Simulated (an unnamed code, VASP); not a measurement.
Two plane-wave programs on AlB2As3

```xyz
6
Lattice="-2.2647 2.2647 4.4046 2.2647 -2.2647 4.4046 2.2647 2.2647 -4.4046" Properties=species:S:1:pos:R:3 pbc="T T T"
Al    0.0000    0.0000    0.0000
B     0.0000    2.2647    0.0000
B     2.2647    0.0000    0.0000
As    0.0000    2.2647    2.2023
As    2.2647    0.0000    2.2023
As    0.0000    0.0000    4.4046
```

Alike in both runs: functional PBE; k mesh 12 × 12 × 12; occupations gaussian, width 0.1 eV; no spin polarisation.

The unnamed code relaxed the structure, and its values are those at the end. VASP's run is a single point on that final structure, the one shown.

```csv
,VASP,unnamed code
version,VASP 6.6.1,unnamed code
potentials or method,"VASP PAW PBE potentials, release 64 (Al, B, As)","scalar-relativistic, plane waves, PAW"
plane-wave cutoff (eV),520,420
valence electrons in the cell,24,54
```

The unnamed code gave:

| Property | Result |
| --- | --- |
| gap on the k mesh at the Fermi level (eV) | none |
| pressure (GPa) | 0.0 |

What did VASP give for the same quantities?

gap on the k mesh at the Fermi level (eV): none; pressure (GPa): 0.2.

A gap of «none» marks a metal or a gap that the smearing closes. VASP's potentials hold 24 valence electrons a cell and the unnamed code's 54, so a difference there can come from the potentials and not from the codes.

How long it took:

|  | unnamed code | VASP |
| --- | --- | --- |
| wall time | 164 s | not given |
| run on | 1 thread | 1 core |
| processor | Arm Neoverse V1 | AMD EPYC 9R45 (Zen 5) |
| launch command | `dft run input.yaml --threads 1 --pin off --max-ram 2560MiB --backend cpu --events-out ev --progress --plain --runs-dir out` | `mpirun -np 1 vasp_std > vasp.out` |

Each run was timed once on a host shared with other jobs, which can slow it. The unnamed code's time covers its whole relaxation, of 5 steps. The unnamed code was a development build. These times show the scale of the cost.
